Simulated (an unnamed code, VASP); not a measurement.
# SnS2: VASP beside the unnamed code

File POSCAR:

```
SnS2
1.0
    3.5875397104      0.0000000000      0.0000000000
   -1.7937698552      3.1069005263      0.0000000000
    0.0000000000      0.0000000000      6.0546406447
Sn S
1 2
Direct
    0.0000000000      0.0000000000      0.0000000000
    0.3333333333      0.6666666667      0.2460766716
    0.6666666667      0.3333333333      0.7539233284
```

The input INCAR.step1:

```
PREC = Accurate ; ENCUT = 400
EDIFF = 1E-5 ; ISMEAR = 0
SIGMA = 0.01 ; LREAL = F
LASPH = T ; NELM = 120
ALGO = Normal ; ISIF = 2
LWAVE = T ; NBANDS = 20
GGA = PE ; GGA_COMPAT = F
```

INCAR.step2

```
PREC = Accurate ; ENCUT = 400
EDIFF = 1E-6 ; ISMEAR = 0
SIGMA = 0.01 ; LREAL = F
LASPH = T ; NELM = 120
ALGO = Normal ; ISIF = 2
LWAVE = F ; LCHARG = T
GGA = PE ; LHFCALC = T
HFSCREEN = 0.2079 ; PRECFOCK = Normal
LELF = T ; LVHAR = T
NBANDS = 20 ; ISTART = 1
GGA_COMPAT = F
```

Contents of KPOINTS:

```
Automatic mesh
0
Gamma
  6 6 4
```

Input for the unnamed code:

```yaml
crystal:
  lattice:
    - [3.5875397104, 0.0, 0.0]
    - [-1.7937698552, 3.1069005263, 0.0]
    - [0.0, 0.0, 6.0546406447]
  atoms:
    - { symbol: Sn, position: [0.0, 0.0, 0.0] }
    - { symbol: S, position: [0.3333333333, 0.6666666667, 0.2460766716] }
    - { symbol: S, position: [0.6666666667, 0.3333333333, 0.7539233284] }
kpoints:
  mp_grid: { grid: [6, 6, 4] }
  band_path:
    path:
      - [0.0, 0.0, 0.0]
      - [0.5, 0.0, 0.0]
      - [0.3333333333, 0.3333333333, 0.0]
      - [0.0, 0.0, 0.5]
      - [0.5, 0.0, 0.5]
      - [0.3333333333, 0.3333333333, 0.5]
      - [0.0, -0.5, 0.25]
      - [0.140625, 0.0, 0.148437]
      - [0.0, 0.471354, 0.348958]
    npoints: 1
hamiltonian:
  xc: hse06
scf:
  occupations: { method: fixed }
  n_extra_bands: 4
output:
  forces: true
  stress: true
  eigenvalues: true
```

Change from the starting cell: epitaxial_xy strain -2.0%.

Alike in both runs: task single point; functional HSE06; k mesh 6 × 6 × 4; no spin polarisation.

|  | VASP | unnamed code |
| --- | --- | --- |
| version | VASP 6.6.1 | unnamed code |
| potentials or method | VASP PAW PBE potentials, release 64 (Sn_d, S) | plane waves, PAW |
| plane-wave cutoff (eV) | 400 | 420 |
| occupations | gaussian, width 0.01 eV | fixed |
| valence electrons in the cell | 26 | 26 |

VASP gave:

```
gap on the k mesh at the Fermi level (eV)                     : 2.35
pressure (GPa)                                                : 2.0
traceless stress, the component that is largest in VASP (GPa) : -2.34
rms of the force components (eV/Å)                            : 0.129
```

**Question.** What did the unnamed code give for the same quantities?

**Answer.** gap on the k mesh at the Fermi level (eV): 2.35; pressure (GPa): 2.2; traceless stress, the component that is largest in VASP (GPa): -2.35; rms of the force components (eV/Å): 0.123.

Atom by atom the forces differ by 0.006 eV/Å (rms over components). The unnamed code's warnings: stress exchange threshold loose, stress scf threshold loose.

Run times:

|  | VASP | unnamed code |
| --- | --- | --- |
| wall time | not given | 36 s |
| run on | 1 core | 2 threads |
| processor | Intel Xeon Platinum 8488C (Sapphire Rapids) | AMD EPYC 7R13 (Zen 3) |
| GPUs | none | 1 NVIDIA H100 GPU |
| launch command | `mpirun -np 1 vasp_std > vasp.out` | not recorded |

Each run was timed once on a host shared with other jobs, which can slow it. A run may also have computed things that aren't shown. The unnamed code was a development build.
